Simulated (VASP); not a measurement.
# BAs5 (P-62m) in VASP: notebook, part 2 of 2

VASP 6.6.1. The steps go on from the part before.

## (3) Relaxation of cell and atoms, PBE

This run uses another cell than the first one, of 28.11 Å³/atom.

Input file INCAR:

```
SYSTEM = BAs5
ALGO = Normal
EDIFF = 1E-7
EDIFFG = -0.04
ENCUT = 500
GGA = PE
GGA_COMPAT = .FALSE.
IBRION = 2
ISIF = 3
ISMEAR = 0
LASPH = .TRUE.
LCHARG = .FALSE.
LREAL = .FALSE.
LWAVE = .FALSE.
NELM = 120
NELMIN = 4
NSW = 90
PREC = Accurate
SIGMA = 0.1
```

Input file KPOINTS:

```
k-points
0
G
  3 3 4
  0 0 0
```

Input file POSCAR:

```
BAs5
1.0
    5.9674029300      0.0000000000      0.0000000000
   -2.9837014700      5.1679225400      0.0000000000
    0.0000000000      0.0000000000      5.4682364600
B As
1 5
Direct
    0.0000000000      0.0000000000      0.5000000000
    0.0000000000      0.6575431800      0.0000000000
    0.3333333300      0.6666666700      0.5000000000
    0.6575431800      0.0000000000      0.0000000000
    0.6666666700      0.3333333300      0.5000000000
    0.3424568200      0.3424568200      0.0000000000
```

Potentials or basis: VASP PAW PBE potentials, release 64 (B, As).

The run is started by

```
$ cat potpaw_PBE.64/B/POTCAR potpaw_PBE.64/As/POTCAR > POTCAR
$ mpirun -np 1 vasp_std > vasp.out
```

It took 11 min on 1 thread of Intel Xeon 8481C, shared host; peak memory 0.31 GiB.

The run converged. Its results:

* Free energy: -24.7789 eV
* Relaxed volume: 18.43 Å³/atom
* Relaxed cell: a = 4.983 Å, b = 4.983 Å, c = 5.143 Å, α = 90.00°, β = 90.00°, γ = 120.00°
* Space group after relaxing (to 0.1 Å): P-62m (No. 189)
* Energy gained by relaxing: 746.0 meV/atom
* Ionic steps: 19
* Pressure after relaxing: -0.1 GPa
* Largest force after relaxing: 0.022 eV/Å
* Band gap on the k mesh: zero (bands 14 and 15 overlap by 2.66 eV)

Forces in eV/Å, atoms in the order of the input:
```
B    0.000  0.000  0.000
As   0.011 -0.019  0.000
As   0.000  0.000  0.000
As  -0.022  0.000  0.000
As   0.000  0.000  0.000
As   0.011  0.019  0.000
```

Step by step:
| step | energy change (eV) | largest force (eV/Å) | pressure (GPa) | volume (Å³) |
| --- | --- | --- | --- | --- |
| 1 | 0.0000 | 0.2959 | -13.31 | 168.64 |
| 2 | -3.6925 | 0.2655 | -7.15 | 117.83 |
| 3 | -4.0295 | 0.6019 | 0.01 | 105.00 |
| 4 | -4.1121 | 0.5265 | 0.26 | 104.31 |
| 5 | -4.2499 | 0.2970 | 2.80 | 102.62 |
| 6 | -3.5386 | 0.9269 | 15.21 | 98.71 |
| 7 | -4.2482 | 0.2784 | 3.20 | 102.42 |
| 8 | -4.3113 | 0.3135 | 1.05 | 105.63 |
| 9 | -4.3347 | 0.4608 | -0.53 | 108.77 |
| 10 | -4.3379 | 0.5301 | -1.05 | 110.02 |
| 11 | -4.4114 | 0.4946 | -1.28 | 111.73 |
| 12 | -4.1816 | 2.0023 | 1.25 | 116.98 |
| 13 | -4.4367 | 0.2666 | -1.21 | 112.62 |
| 14 | -4.4411 | 0.0697 | -1.10 | 113.24 |
| 15 | -4.4729 | 0.0508 | -0.09 | 111.05 |
| 16 | -4.4749 | 0.0856 | 0.22 | 110.42 |
| 17 | -4.4750 | 0.0906 | 0.27 | 110.34 |
| 18 | -4.4755 | 0.0233 | -0.30 | 110.78 |
| 19 | -4.4759 | 0.0216 | -0.07 | 110.60 |

Final structure:
```cif
data_structure
_symmetry_space_group_name_H-M 'P 1'
_symmetry_Int_Tables_number 1
_cell_length_a 4.9833
_cell_length_b 4.9833
_cell_length_c 5.1426
_cell_angle_alpha 90.000
_cell_angle_beta 90.000
_cell_angle_gamma 120.000
_cell_volume 110.60
loop_
_atom_site_label
_atom_site_type_symbol
_atom_site_fract_x
_atom_site_fract_y
_atom_site_fract_z
_atom_site_occupancy
B1 B 0.00000 0.00000 0.50000 1
As1 As 0.00000 0.70869 0.00000 1
As2 As 0.33333 0.66667 0.50000 1
As3 As 0.70869 0.00000 0.00000 1
As4 As 0.66667 0.33333 0.50000 1
As5 As 0.29131 0.29131 0.00000 1
```

Levels at points of the mesh, in eV from the Fermi level:
| k point | band 11 | band 12 | band 13 | band 14 | band 15 | band 16 | band 17 | band 18 |
| --- | --- | --- | --- | --- | --- | --- | --- | --- |
| (0.00, 0.00, 0.00) | -1.83 | -1.83 | -1.21 | -1.04 | -1.04 | 0.07 | 0.12 | 0.12 |
| (0.00, 0.00, 0.50) | -3.69 | -3.18 | -2.53 | -2.53 | -1.13 | -0.99 | 2.97 | 3.33 |

Caveat: the k points lie up to 0.49 Å⁻¹ apart in the final cell, too coarse for converged energies and pressures of a metal; the volume moved by over 15 % at a fixed basis, so the end points are rough; the highest band is partly filled, so the run has too few bands.

## (4) Relaxation of cell and atoms, PBE

Input file INCAR:

```
ALGO     = Normal         # electronic algorithm
EDIFF    = 1E-7           # SCF threshold, eV
EDIFFG   = -0.04          # ionic threshold
ENCUT    = 500            # plane-wave cutoff, eV
GGA      = PE             # functional
GGA_COMPAT= False        
IBRION   = 2              # ionic algorithm
ISIF     = 3              # what is computed and relaxed
ISMEAR   = 0              # smearing method
LASPH    = True           # aspherical terms in the spheres
LCHARG   = False          # write CHGCAR
LREAL    = False          # projectors in reciprocal space
LWAVE    = False          # write WAVECAR
NELM     = 120            # most SCF steps
NELMIN   = 4            
NSW      = 90             # ionic steps
PREC     = Accurate       # precision mode
SIGMA    = 0.1            # smearing width, eV
```

Input file KPOINTS:

```
k-points
0
Gamma
  6 6 4
```

Input file POSCAR:

```
BAs5
1.0
    4.9806371397      0.0000000000      0.0000000000
   -2.4903185698      4.3133582900      0.0000000000
    0.0000000000      0.0000000000      5.1414024205
B As
1 5
Direct
    0.0000000000      0.0000000000      0.5000000000
    0.0000000000      0.7090194017      0.0000000000
    0.3333333333      0.6666666667      0.5000000000
    0.7090194017      0.0000000000      0.0000000000
    0.6666666667      0.3333333333      0.5000000000
    0.2909805983      0.2909805983      0.0000000000
```

The run is started by

```
$ cat potpaw_PBE.64/B/POTCAR potpaw_PBE.64/As/POTCAR > POTCAR
$ mpirun -np 1 vasp_std > vasp.out
```

It took 14 min on 1 thread of Intel Xeon 8481C, shared host; peak memory 0.25 GiB.

The run converged. Its results:

| Item | Value |
| --- | --- |
| Free energy | -24.8454 eV |
| Relaxed volume | 18.13 Å³/atom |
| Relaxed cell | a = 5.364 Å, b = 5.364 Å, c = 4.365 Å, α = 90.00°, β = 90.00°, γ = 120.00° |
| Space group after relaxing (to 0.1 Å) | P-62m (No. 189) |
| Energy gained by relaxing | 51.6 meV/atom |
| Ionic steps | 31 |
| Pressure after relaxing | -0.2 GPa |
| Largest force after relaxing | 0.034 eV/Å |
| Band gap on the k mesh | zero (bands 14 and 15 overlap by 2.49 eV) |

Forces on the atoms (eV/Å):
```
B    0.000  0.000  0.000
As   0.017 -0.029  0.000
As   0.000  0.000  0.000
As  -0.034  0.000  0.000
As   0.000  0.000  0.000
As   0.017  0.029  0.000
```

Stress tensor (GPa, compression positive):
```
-0.10  0.00  0.00
 0.00 -0.10  0.00
 0.00  0.00 -0.35
```

Step by step:
| step | energy change (eV) | largest force (eV/Å) | pressure (GPa) | volume (Å³) |
| --- | --- | --- | --- | --- |
| 1 | 0.0000 | 0.2647 | 0.07 | 110.45 |
| 2 | -0.0292 | 0.0911 | -0.73 | 110.57 |
| 3 | -0.0406 | 0.0728 | -1.39 | 110.66 |
| 4 | -0.0578 | 0.0777 | -0.08 | 108.08 |
| 5 | -0.0620 | 0.0811 | 0.64 | 106.67 |
| 6 | -0.0598 | 0.0801 | 2.32 | 103.87 |
| 7 | -0.0631 | 0.0808 | 1.18 | 105.70 |
| 8 | -0.0742 | 0.1155 | 1.40 | 104.99 |
| 9 | -0.1258 | 0.2477 | 2.43 | 102.84 |
| 10 | 0.0047 | 0.5871 | 6.15 | 98.32 |
| 11 | -0.1274 | 0.3368 | 3.14 | 101.79 |
| 12 | -0.1300 | 0.2980 | 2.82 | 102.23 |
| 13 | -0.1424 | 0.3763 | 2.57 | 102.38 |
| 14 | -0.1446 | 0.4326 | 2.41 | 102.48 |
| 15 | -0.1602 | 0.4268 | 1.79 | 103.25 |
| 16 | -0.1897 | 0.4170 | 0.08 | 105.58 |
| 17 | -0.1794 | 0.4197 | -2.78 | 110.34 |
| 18 | -0.1962 | 0.4144 | -1.10 | 107.40 |
| 19 | -0.2101 | 0.3246 | -0.85 | 107.39 |
| 20 | -0.2273 | 0.0072 | 0.00 | 107.34 |
| 21 | -0.2384 | 0.0295 | 0.13 | 107.32 |
| 22 | -0.2632 | 0.1689 | 0.73 | 107.23 |
| 23 | -0.2627 | 0.7352 | 2.39 | 106.86 |
| 24 | -0.2842 | 0.2881 | 1.20 | 107.14 |
| 25 | -0.2813 | 0.5445 | 1.90 | 106.99 |
| 26 | -0.2864 | 0.3834 | 1.47 | 107.09 |
| 27 | -0.2959 | 0.3336 | 1.11 | 107.55 |
| 28 | -0.3033 | 0.2203 | 0.12 | 108.90 |
| 29 | -0.3043 | 0.2427 | 0.35 | 108.57 |
| 30 | -0.3066 | 0.1839 | 0.20 | 108.62 |
| 31 | -0.3093 | 0.0336 | -0.18 | 108.76 |

Final structure:
```yaml
crystal:
  lattice:
    - [5.36376, 0.00000, 0.00000]
    - [-2.68188, 4.64515, 0.00000]
    - [0.00000, 0.00000, 4.36512]
  atoms:
    - { symbol: B, position: [0.00000, 0.00000, 0.50000] }
    - { symbol: As, position: [0.00000, 0.72624, 0.00000] }
    - { symbol: As, position: [0.33333, 0.66667, 0.50000] }
    - { symbol: As, position: [0.72624, 0.00000, 0.00000] }
    - { symbol: As, position: [0.66667, 0.33333, 0.50000] }
    - { symbol: As, position: [0.27376, 0.27376, 0.00000] }
```

Levels at points of the mesh, in eV from the Fermi level:
| k point | band 11 | band 12 | band 13 | band 14 | band 15 | band 16 | band 17 | band 18 |
| --- | --- | --- | --- | --- | --- | --- | --- | --- |
| (0.00, 0.00, 0.00) | -0.73 | -0.61 | -0.61 | -0.31 | -0.31 | -0.31 | 0.35 | 0.37 |
| (0.50, 0.00, 0.00) | -2.25 | -2.20 | -1.93 | -1.23 | -0.22 | 0.13 | 0.41 | 2.26 |
| (0.00, 0.00, 0.50) | -3.68 | -3.68 | -2.86 | -2.86 | 1.64 | 2.21 | 3.93 | 4.22 |
| (0.50, 0.00, 0.50) | -1.80 | -1.15 | -1.00 | 0.76 | 0.82 | 1.60 | 1.69 | 2.27 |

Caveat: the highest band is partly filled, so the run has too few bands; a cell axis changed by over 15 % at a fixed basis, so the end point is rough.

## (5) The runs side by side

| task | cell | k mesh | gap on the mesh (eV) | pressure (GPa) | relaxed volume (Å³/atom) | largest force (eV/Å) |
| --- | --- | --- | --- | --- | --- | --- |
| single point | a = 4.981, b = 4.981, c = 5.141 Å, angles 90.0, 90.0, 120.0°, 6 atoms, atomic positions A | 3 × 3 × 4 | none | 0.1 | - | 0.06 |
| relaxation of cell and atoms | relaxed from a = 5.967, b = 5.967, c = 5.468 Å, angles 90.0, 90.0, 120.0°, 6 atoms, atomic positions B | 3 × 3 × 4 | none | -0.1 | 18.43 | 0.02 |
| relaxation of cell and atoms | relaxed from a = 4.981, b = 4.981, c = 5.141 Å, angles 90.0, 90.0, 120.0°, 6 atoms, atomic positions A | 6 × 6 × 4 | none | -0.2 | 18.13 | 0.03 |

Alike in all rows: level PBE; potentials or basis VASP PAW PBE potentials, release 64 (B, As); no spin polarisation; cutoff (eV) 500; smearing gaussian 0.1 eV.

Caveats: some runs use coarse meshes; the highest band is partly filled, so the run has too few bands (at least some runs); the volume moved by over 15 % at a fixed basis, so the end points are rough (at least some runs); a cell axis changed by over 15 % at a fixed basis, so the end point is rough (at least some runs).

Total energies depend on the potentials used, so only differences within one code and one set of settings carry meaning.
